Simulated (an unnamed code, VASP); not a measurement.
## Li in VASP and in the unnamed code

INCAR

```
SYSTEM = Li
PREC     = Accurate       ! precision mode
ENCUT    = 520            ! plane-wave cutoff, eV
EDIFF    = 1E-6           ! SCF threshold, eV
ISMEAR   = -1             ! smearing method
SIGMA    = 0.08           ! smearing width, eV
LREAL    = .False.        ! projectors in reciprocal space
LASPH    = .True.         ! aspherical terms in the spheres
NELM     = 60             ! most SCF steps
ALGO     = Normal         ! electronic algorithm
ISIF     = 2              ! what is computed and relaxed
LWAVE    = .False.        ! write WAVECAR
LCHARG   = .False.        ! write CHGCAR
GGA      = CA             ! functional
NBANDS   = 12             ! bands
```

The input KPOINTS:

```
regular mesh
0
Gamma
  12 12 12
  0 0 0
```

Contents of POSCAR:

```
Li
1.0
    1.5504989657      0.8951809952      7.5883000000
   -1.5504989657      0.8951809952      7.5883000000
    0.0000000000     -1.7903619905      7.5883000000
Li
3
Direct
    0.0000000000      0.0000000000      0.0000000000
    0.2220000000      0.2220000000      0.2220000000
    0.7780000000      0.7780000000      0.7780000000
```

Input for the unnamed code:

```yaml
crystal:
  lattice:
    - [1.5504989657, 0.8951809952, 7.5883]
    - [-1.5504989657, 0.8951809952, 7.5883]
    - [0.0, -1.7903619905, 7.5883]
  atoms:
    - { symbol: Li, position: [0.0, 0.0, 0.0] }
    - { symbol: Li, position: [0.222, 0.222, 0.222] }
    - { symbol: Li, position: [0.778, 0.778, 0.778] }
kpoints:
  mp_grid: { grid: [12, 12, 12] }
  band_path:
    path:
      - [0.0, 0.0, 0.0]
      - [0.5, 0.5, 0.5]
      - [0.824055609, 0.175944391, 0.5]
      - [0.5, -0.175944391, 0.175944391]
      - [0.5, 0.0, 0.0]
      - [0.0, 0.0, 0.0]
      - [0.3379721955, -0.3379721955, 0.0]
      - [0.6620278045, 0.0, 0.3379721955]
      - [0.5, 0.0, 0.5]
    npoints: 14
scf:
  occupations: { method: fermi_dirac, width: 0.08 }
hamiltonian:
  xc: lda
  pseudopotentials: { kind: all_electron, lapw: { basis_error: 0.001 } }
output:
  forces: true
  stress: true
  eigenvalues: true
  populations: true
  dos: { projected: true, de: 0.2, e_range: [-14, 8] }
```

Alike in both runs: task single point; functional LDA; k mesh 12 × 12 × 12; occupations fermi-dirac, width 0.08 eV; no spin polarisation.

|  | VASP | unnamed code |
| --- | --- | --- |
| version | VASP 6.6.1 | unnamed code |
| potentials or method | VASP PAW LDA potentials, release 64 (Li_sv), cutoff 520 eV | all-electron LAPW, scalar-relativistic |

```csv
,VASP,unnamed code,unnamed code less VASP
rms of the force components (eV/Å),0.004,0.004,-0.0002
```

LDA's correlation is that of Perdew and Zunger in VASP and of Perdew and Wang (1992) in the unnamed code. Atom by atom the forces differ by 0.000 eV/Å (rms over components). The unnamed code ran all-electron here, and VASP with PAW potentials.

Noted on VASP's run: the cutoff is under 1.25 times that of the potentials, so the pressure is a little rough.

How long it took:

- unnamed code: 7.1 s of wall time on 1 thread of an Arm Neoverse V2, started by `dft run input.yaml --threads 1 --pin off --max-ram 4096MiB --backend cpu --events-out ev --progress --plain --runs-dir out`.

Each run was timed once on a host shared with other jobs, which can slow it. A run may also have computed things that aren't shown. The unnamed code was a development build. These times show the scale of the cost.
